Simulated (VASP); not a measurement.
Wanted: the native input for a VASP 6.6.1 run.

```yaml
Task: single point
Functional: LDA
Potentials_or_basis: VASP PAW LDA potentials, release 64 (H, Br)
Cutoff: 500 eV
k_mesh: 4 × 4 × 4
Occupations: gaussian, width 0.01 eV
Spin: no spin polarisation
Dipole_correction: no
Further_INCAR_settings: ALGO = Normal; EDIFF = 1e-06; NBANDS = 16
```

The structure of HBr lies in POSCAR:

```
HBr
1.0
    3.0600000000     -2.7200000000      0.0000000000
    3.0600000000      2.7200000000      0.0000000000
    0.0000000000      0.0000000000      5.6140000000
H Br
2 2
Direct
    0.9266339869      0.0766339869      0.1790000000
    0.0750000000      0.9250000000      0.6790000000
    0.7500000000      0.2500000000      0.0000000000
    0.2500000000      0.7500000000      0.5000000000
```

The input as run:

INCAR

```
  ALGO = Normal
  EDIFF = 1E-6
  ENCUT = 500
  GGA_COMPAT = F
  ISIF = 2
  ISMEAR = 0
  LASPH = T
  LCHARG = T
  LELF = T
  LREAL = F
  LVHAR = T
  LWAVE = F
  NBANDS = 16
  NELM = 120
  PREC = Accurate
  SIGMA = 0.01
```

KPOINTS

```
k-points
0
Gamma
  4 4 4
```

Potentials or basis: VASP PAW LDA potentials, release 64 (H, Br).

Run with:

```sh
$ cat potpaw_LDA.64/H/POTCAR potpaw_LDA.64/Br/POTCAR > POTCAR
$ mpirun -np 1 vasp_std > vasp.out
```

Results of the run:

| Item | Value |
| --- | --- |
| Pressure | 1.7 GPa |
| Largest force | 1.903 eV/Å |
| Band gap on the k mesh | 4.36 eV, direct |

Caveat: forces of over 1 eV/Å act on the atoms, so gaps and moduli don't describe the material at rest.

Run time: 41 s on 1 thread of Intel(R) Xeon(R) Platinum 8259CL CPU @ 2.50GHz (Skylake/Cascade Lake), on a shared host, peak memory 0.18 GiB.
